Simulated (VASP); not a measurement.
# TePb (zincblende type) (F-43m) in VASP: further runs

The runs below take TePb (zincblende type) through relaxation of cell and atoms, with PBE.

Program: VASP 6.6.1. These are calculated values, not measurements. Logs are shortened: lines on timing, memory, paths and dates and some standing lists are left out, and cuts for length are marked.

**1. The cell of the first run**

The structure is cubic, space group F-43m (No. 216). The conventional cell has a = 6.007 Å, b = 6.007 Å, c = 6.007 Å, α = 90.00°, β = 90.00°, γ = 90.00°. Pb (site symmetry -43m) has 4 Te at 2.60 Å within 3.4 Å. Within 3.4 Å of Te (site symmetry -43m) lie 4 Pb at 2.60 Å.

**2. Relaxation of cell and atoms, PBE, target pressure 31 GPa, at which the enthalpy is minimised**

File INCAR:

```
SYSTEM = TePb
ALGO = Normal
EDIFF = 1E-6
EDIFFG = -0.005
ENCUT = 600
GGA = PE
IBRION = 2
ISIF = 3
ISMEAR = -1
LASPH = .True.
LCHARG = .False.
LREAL = .False.
LWAVE = .False.
NELM = 100
NSW = 60
PREC = Accurate
PSTRESS = 310.0
SIGMA = 0.1
```

File KPOINTS:

```
k-points
0
Gamma
  12 12 12
  0 0 0
```

File POSCAR:

```
TePb
1.0
    0.0000000000      3.0036440809      3.0036440809
    3.0036440809      0.0000000000      3.0036440809
    3.0036440809      3.0036440809      0.0000000000
Pb Te
1 1
Direct
    0.0000000000      0.0000000000      0.0000000000
    0.2500000000      0.2500000000      0.2500000000
```

Potentials or basis: VASP PAW PBE potentials, release 64 (Pb_d, Te).

The run is started by

```
> cat potpaw_PBE.64/Pb_d/POTCAR potpaw_PBE.64/Te/POTCAR > POTCAR
> mpirun -np 1 vasp_std > vasp.out
```

OUTCAR:

```text
SYSTEM = TePb
   EDIFF = 1E-6
   EDIFFG = -0.005
   ENCUT = 600
   GGA = PE
   IBRION = 2
   ISIF = 3
   ISMEAR = -1
   LASPH = .True.
   LREAL = .False.
   NELM = 100
   NSW = 60
   PREC = Accurate
   PSTRESS = 310.0

 ion  position               nearest neighbor table
   1  0.000  0.000  0.000-   2 2.60   2 2.60   2 2.60   2 2.60
   2  0.250  0.250  0.250-   1 2.60   1 2.60   1 2.60   1 2.60

  LATTYP: Found a face centered cubic cell.
 ALAT       =     6.0072881618

  Lattice vectors:

 A1 = (   0.0000000000,   3.0036440809,   3.0036440809)
 A2 = (   3.0036440809,   0.0000000000,   3.0036440809)
 A3 = (   3.0036440809,   3.0036440809,   0.0000000000)

Analysis of symmetry for initial positions (statically):
=====================================================================
 Subroutine PRICEL returns:
 Original cell was already a primitive cell.

 Routine SETGRP: Setting up the symmetry group for a
 face centered cubic supercell.

 Subroutine GETGRP returns: Found 24 space group operations
 (whereof 24 operations were pure point group operations)
 out of a pool of 48 trial point group operations.

The static configuration has the point symmetry T_d .

Analysis of symmetry for dynamics (positions and initial velocities):
=====================================================================
 Subroutine PRICEL returns:
 Original cell was already a primitive cell.

 Routine SETGRP: Setting up the symmetry group for a
 face centered cubic supercell.

 Subroutine GETGRP returns: Found 24 space group operations
 (whereof 24 operations were pure point group operations)
 out of a pool of 48 trial point group operations.

The dynamic configuration has the point symmetry T_d .

 Subroutine INISYM returns: Found 24 space group operations
 (whereof 24 operations are pure point group operations),
 and found     1 'primitive' translations

----------------------------------------------------------------------------------------

                                     Primitive cell

  volume of cell :      54.1970

  direct lattice vectors                    reciprocal lattice vectors
     0.000000000  3.003644081  3.003644081    -0.166464463  0.166464463  0.166464463
     3.003644081  0.000000000  3.003644081     0.166464463 -0.166464463  0.166464463
     3.003644081  3.003644081  0.000000000     0.166464463  0.166464463 -0.166464463

  length of vectors
     4.247794196  4.247794196  4.247794196     0.288324908  0.288324908  0.288324908

  position of ions in fractional coordinates (direct lattice)
     0.000000000  0.000000000  0.000000000
     0.250000000  0.250000000  0.250000000

  ion indices of the primitive-cell ions
   primitive index   ion index
                 1           1
                 2           2

----------------------------------------------------------------------------------------

 KPOINTS: k-points

Automatic generation of k-mesh.
 Grid dimensions read from file:
 generate k-points for:   12   12   12

 Generating k-lattice:

  Cartesian coordinates                     Fractional coordinates (reciprocal lattice)
    -0.013872039  0.013872039  0.013872039     0.083333333  0.000000000  0.000000000
     0.013872039 -0.013872039  0.013872039     0.000000000  0.083333333  0.000000000
     0.013872039  0.013872039 -0.013872039     0.000000000  0.000000000  0.083333333

  Length of vectors
     0.024027076  0.024027076  0.024027076

  Shift w.r.t. Gamma in fractional coordinates (k-lattice)
     0.000000000  0.000000000  0.000000000

 Subroutine IBZKPT returns following result:
 ===========================================

 Found     72 irreducible k-points:

 Following reciprocal coordinates:
            Coordinates               Weight
  0.000000  0.000000  0.000000      1.000000
  0.083333  0.000000  0.000000      8.000000
  0.166667  0.000000  0.000000      8.000000
  0.250000  0.000000  0.000000      8.000000
  0.333333  0.000000  0.000000      8.000000
  0.416667  0.000000  0.000000      8.000000
[... 16 lines left out ...]
  0.500000  0.166667  0.000000     24.000000
 -0.416667  0.166667  0.000000     24.000000
 [... further k-points ...]
   k-points           NKPTS =     72   k-points in BZ     NKDIM =     72   number of bands    NBANDS=     14
   number of dos      NEDOS =    301   number of ions     NIONS =      2
   total plane-waves  NPLWV =  46656
   dimension x,y,z NGX =    36 NGY =   36 NGZ =   36
   dimension x,y,z NGXF=    72 NGYF=   72 NGZF=   72
   ions per type =               1   1
   NGX,Y,Z   is equivalent  to a cutoff of  14.09, 14.09, 14.09 a.u.
   NGXF,Y,Z  is equivalent  to a cutoff of  28.18, 28.18, 28.18 a.u.
 SYSTEM =  TePb
   PREC   = accura    normal or accurate (medium, high low for compatibility)
   ISTART =      0    job   : 0-new  1-cont  2-samecut
   ICHARG =      2    charge: 1-file 2-atom 10-const
   ISPIN  =      1    spin polarized calculation?
   LNONCOLLINEAR =      F non collinear calculations
   LSORBIT =      F    spin-orbit coupling
   LASPH  =      T    aspherical Exc in radial PAW
   ENCUT  =  600.0 eV  44.10 Ry    6.64 a.u.   8.48  8.48  8.48*2*pi/ulx,y,z
   NELM   =    100;   NELMIN=  2; NELMDL= -5     # of ELM steps
   EDIFF  = 0.1E-05   stopping-criterion for ELM
   LREAL  =      F    real-space projection
   EDIFFG = -.5E-02   stopping-criterion for IOM
   NSW    =     60    number of steps for IOM
   IBRION =      2    ionic relax: 0-MD 1-quasi-New 2-CG
   NFREE  =      1    steps in history (QN), initial steepest desc. (CG)
   ISIF   =      3    stress and relaxation
   ISYM   =      2    0-nonsym 1-usesym 2-fastsym
   POTIM  = 0.5000    time-step for ionic-motion
   TEBEG  =    0.0;   TEEND  =   0.0 temperature during run
   PSTRESS=  310.0 pullay stress
   NELECT =      20.0000    total number of electrons
   NUPDOWN=      -1.0000    fix difference up-down
   EMIN   =  10.00;   EMAX   =-10.00  energy-range for DOS
   EFERMI =   0.00;   METHOD = LEGACY
   ISMEAR =    -1;   SIGMA  =   0.10  broadening in eV -4-tet -1-fermi 0-gaus
   EFERMI_NEDOS =   21; number of points for ismear=-14 and -15
   IALGO  =     38    algorithm
   IMIX   =      4    mixing-type and parameters
     AMIX     =   0.40;   BMIX     =  1.00
     AMIX_MAG =   1.60;   BMIX_MAG =  1.00
  volume/ion in A,a.u.               =      27.10       182.87
  Fermi-wavevector in a.u.,A,eV,Ry     =   1.174248  2.219006 18.760495  1.378858
  Thomas-Fermi vector in A             =   2.310648
   LORBIT       =      0    0 simple, 1 ext, 2 COOP (PROOUT), +10 PAW based schemes
   GGA     = PE    functional components
   LHFCALC =     F    Hartree Fock is set to
   AEXX    =    0.0000 exact exchange contribution
   IVDW    =     0    specifies the selected vdW correction
   LEPSILON=     F    determine dielectric tensor
   LRPA    =     F    only Hartree local field effects (RPA)
 conjugate gradient relaxation of ions
 non-spin polarized calculation
  energy-cutoff  :      600.00
  volume of cell :       54.20
 maximum number of plane-waves:      1828
 NGX is ok and might be reduce to    36

--------------------------------------- Ionic step        1  -------------------------------------------

 number of electron      19.9999999 magnetization

 Free energy of the ion-electron system (eV)
  ---------------------------------------------------
  ext. energy  EPLUGINS =         0.00000000
  ---------------------------------------------------
  free energy    TOTEN  =        -3.07318373 eV

  energy without entropy =       -3.04790787  energy(sigma->0) =       -3.06054580

 E-fermi :   9.4902     XC(G=0): -10.1197

 val. band max:        9.4593471527   @ k =  -0.3333   0.5000   0.1667
 cond. band min:       9.5018798879   @ k =   0.4167   0.3333   0.0833
 fundamental gap:      0.0425327351
 Fermi energy:         9.4901540512

 k-point     1 :       0.0000    0.0000    0.0000
  band No.  band energies     occupation
      1      -8.8785      2.00000
      2      -8.8785      2.00000
      3      -8.8785      2.00000
      4      -8.6428      2.00000
      5      -8.6428      2.00000
      6      -6.5429      2.00000
      7       5.5078      2.00000
      8       6.7458      2.00000
      9       6.7458      2.00000
     10       6.7458      2.00000
     11      10.1410      0.00298
     12      10.1410      0.00298
[... 915 lines left out ...]
  FREE ENERGIE OF THE ION-ELECTRON SYSTEM (eV)
  ---------------------------------------------------
  free  energy   TOTEN  =        -4.8527613656 eV

  energy  without entropy=       -4.8294055394  energy(sigma->0) =       -4.84108345

  enthalpy is  TOTEN    =         7.0815174389 eV   P V=       11.9342788045

[... ionic steps 4 to 15 ...]

--------------------------------------- Ionic step       16  -------------------------------------------

 number of electron      20.0000001 magnetization

------------------------ aborting loop because EDIFF is reached ----------------------------------------

  FORCE on cell =-STRESS in cart. coord.  units (eV):
  Direction    XX          YY          ZZ          XY          YZ          ZX
  --------------------------------------------------------------------------------------
  -------------------------------------------------------------------------------------
  Total       11.7927626     11.7927626     11.7927626     -0.0000000      0.0000000     -0.0000000
  in kB      310.8503995    310.8503995    310.8503995     -0.0000000      0.0000000     -0.0000000
  external PRESSURE =       0.8503995 kB  Pullay stress =     310.0000000 kB
[... 61 lines left out ...]
  enthalpy is  TOTEN    =         7.0767993273 eV   P V=       11.7628419403

--------------------------------------- Ionic step       18  -------------------------------------------

 number of electron      20.0000001 magnetization

 Free energy of the ion-electron system (eV)
  ---------------------------------------------------
  ext. energy  EPLUGINS =         0.00000000
  ---------------------------------------------------
  free energy    TOTEN  =        -4.69072999 eV

  energy without entropy =       -4.66719505  energy(sigma->0) =       -4.67896252

 E-fermi :   7.8647     XC(G=0):  -9.5419

 val. band max:        7.8078314559   @ k =  -0.3333   0.5000   0.1667
 cond. band min:       7.9448200144   @ k =   0.2500   0.2500   0.0000
 fundamental gap:      0.1369885585
 Fermi energy:         7.8646780409

 k-point     1 :       0.0000    0.0000    0.0000
  band No.  band energies     occupation
      1     -10.0019      2.00000
      2     -10.0019      2.00000
      3     -10.0019      2.00000
      4      -9.8389      2.00000
      5      -9.8389      2.00000
      6      -7.0212      2.00000
      7       3.2831      2.00000
      8       5.3151      2.00000
      9       5.3151      2.00000
     10       5.3151      2.00000
     11       8.7301      0.00035
     12       8.7301      0.00035
[... 422 lines left out ...]
  FREE ENERGIE OF THE ION-ELECTRON SYSTEM (eV)
  ---------------------------------------------------
  free  energy   TOTEN  =        -4.6907299851 eV

  energy  without entropy=       -4.6671950502  energy(sigma->0) =       -4.67896252

  enthalpy is  TOTEN    =         7.0767949441 eV   P V=       11.7675249292

 reached required accuracy - stopping structural energy minimisation
```

It took 3.3 min on 1 thread of AMD EPYC 9R45 (Zen 5), shared host; peak memory 0.23 GiB.

Results:

```
Free energy                                                : -4.6907 eV
Relaxed volume                                             : 30.41 Å³/atom
Relaxed cell                                               : a = 4.414 Å, b = 4.414 Å, c = 4.414 Å, α = 60.00°, β = 60.00°, γ = 60.00°
Space group after relaxing (to 0.1 Å)                      : F-43m (No. 216)
Energy change on relaxing (the run minimises the enthalpy) : -808.8 meV/atom
Ionic steps                                                : 18
Pressure after relaxing                                    : 31.0 GPa
Band gap on the k mesh                                     : zero (bands 10 and 11 overlap by 1.12 eV)
```

The path:
| step | energy change (eV) | largest force (eV/Å) | pressure (GPa) | volume (Å³) |
| --- | --- | --- | --- | --- |
| 1 | 0.0000 | 0.0000 | 48.74 | 54.20 |
| 2 | -3.7448 | 0.0000 | 7.03 | 81.30 |
| 3 | -1.7796 | 0.0000 | 29.27 | 61.68 |
| 4 | -1.6340 | 0.0000 | 30.84 | 60.90 |
| 5 | -1.6071 | 0.0000 | 31.12 | 60.76 |
| 6 | -1.6074 | 0.0000 | 31.12 | 60.77 |
| 7 | -1.6082 | 0.0000 | 31.13 | 60.77 |
| 8 | -1.6082 | 0.0000 | 31.11 | 60.77 |
| 9 | -1.6082 | 0.0000 | 31.11 | 60.77 |
| 10 | -1.6082 | 0.0000 | 31.11 | 60.77 |
| 11 | -1.6082 | 0.0000 | 31.11 | 60.77 |
| 12 | -1.6083 | 0.0000 | 31.11 | 60.77 |
| 13 | -1.6085 | 0.0000 | 31.11 | 60.77 |
| 14 | -1.6088 | 0.0000 | 31.11 | 60.77 |
| 15 | -1.6093 | 0.0000 | 31.11 | 60.78 |
| 16 | -1.6105 | 0.0000 | 31.09 | 60.78 |
| 17 | -1.6129 | 0.0000 | 31.06 | 60.79 |
| 18 | -1.6175 | 0.0000 | 31.01 | 60.82 |

Final structure:
```cif
data_structure
_symmetry_space_group_name_H-M 'P 1'
_symmetry_Int_Tables_number 1
_cell_length_a 4.4142
_cell_length_b 4.4142
_cell_length_c 4.4142
_cell_angle_alpha 60.000
_cell_angle_beta 60.000
_cell_angle_gamma 60.000
_cell_volume 60.82
loop_
_atom_site_label
_atom_site_type_symbol
_atom_site_fract_x
_atom_site_fract_y
_atom_site_fract_z
_atom_site_occupancy
Pb1 Pb 0.00000 0.00000 0.00000 1
Te1 Te 0.25000 0.25000 0.25000 1
```

Caveat: the cell is relaxed towards a set pressure, so the run minimises the enthalpy, not the energy; spin-orbit coupling is left out, which moves the levels of the heavy elements.

(Continued in part 2 of 2.)

The gap in the log of VASP goes by the Fermi energy; the results here count the filled bands.